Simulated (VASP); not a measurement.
Set up this calculation in VASP 6.6.1, as the native input.

```
Task                   : single point
Functional             : r2SCAN
Potentials or basis    : VASP PAW PBE potentials, release 64 (Ga_d, N, In_d)
Cutoff                 : 660 eV
k mesh                 : 6 × 4 × 4
Occupations            : gaussian, width 0.01 eV
Spin                   : no spin polarisation
Dipole correction      : no
Further INCAR settings : ALGO = Normal; EDIFF = 1e-06; NBANDS = 46
```

The system is InGa3N4.

```
Ga N In
1.0
     3.25611    0.00000    0.00000
     0.00000    6.55336    0.00000
     0.00000    0.00000    4.62228
Ga N In
3 4 1
Cartesian
  0.0000 4.9798 -0.0014
  1.6281 0.0000 2.2978
  0.0000 1.5735 -0.0014
  1.6281 5.0361 1.0891
  0.0000 0.0000 3.4189
  1.6281 1.5173 1.0891
  0.0000 3.2767 3.6702
  1.6281 3.2767 2.3046
```

One way to write it, as run:

POSCAR

```
InGa3N4
1.0
    3.2561126234      0.0000000000      0.0000000000
    0.0000000000      6.5533591440      0.0000000000
    0.0000000000      0.0000000000      4.6222760012
Ga N In
3 4 1
Direct
    0.0000000000      0.7598914824     -0.0003058212
    0.5000000000      0.0000000000      0.4971145819
    0.0000000000      0.2401085176     -0.0003058212
    0.5000000000      0.7684737589      0.2356123683
    0.0000000000      0.0000000000      0.7396601746
    0.5000000000      0.2315262411      0.2356123683
    0.0000000000      0.5000000000      0.7940316134
    0.5000000000      0.5000000000      0.4985805360
```

INCAR.step1

```
ALGO     = Normal         # electronic algorithm
EDIFF    = 1E-5           # SCF threshold, eV
ENCUT    = 660            # plane-wave cutoff, eV
GGA      = PE             # functional
GGA_COMPAT= F            
ISMEAR   = 0              # smearing method
LASPH    = T              # aspherical terms in the spheres
LCHARG   = F              # write CHGCAR
LREAL    = F              # projectors in reciprocal space
LWAVE    = T              # write WAVECAR
NBANDS   = 46             # bands
NELM     = 120            # most SCF steps
PREC     = Accurate       # precision mode
SIGMA    = 0.01           # smearing width, eV
```

INCAR.step2

```
ALGO     = Normal         # electronic algorithm
EDIFF    = 1E-6           # SCF threshold, eV
ENCUT    = 660            # plane-wave cutoff, eV
GGA_COMPAT= F            
ISIF     = 2              # what is computed and relaxed
ISMEAR   = 0              # smearing method
ISTART   = 1            
LASPH    = T              # aspherical terms in the spheres
LCHARG   = F              # write CHGCAR
LMIXTAU  = T            
LREAL    = F              # projectors in reciprocal space
LWAVE    = F              # write WAVECAR
METAGGA  = R2SCAN         # meta-GGA
NBANDS   = 46             # bands
NELM     = 120            # most SCF steps
PREC     = Accurate       # precision mode
SIGMA    = 0.01           # smearing width, eV
```

KPOINTS

```
k-points
0
Gamma
  6 4 4
```

Potentials or basis: VASP PAW PBE potentials, release 64 (Ga_d, N, In_d).

Run with:

```sh
$ cat potpaw_PBE.64/Ga_d/POTCAR potpaw_PBE.64/N/POTCAR potpaw_PBE.64/In_d/POTCAR > POTCAR
$ cp INCAR.step1 INCAR
$ mpirun -np 1 vasp_std > vasp.out
$ cp INCAR.step2 INCAR
$ mpirun -np 1 vasp_std > vasp.out
```

Results of the run:

```
Pressure               : 0.9 GPa
Largest force          : 0.026 eV/Å
Band gap on the k mesh : 1.26 eV
```

Caveat: the PAW data sets were made with another functional, which shifts forces and pressure a little; spin-orbit coupling is left out, which moves the levels of the heavy elements.

Wall time 21 min on 1 thread of Oxide Virtual Turin-like Processor, with other jobs on the host, peak memory 0.36 GiB.
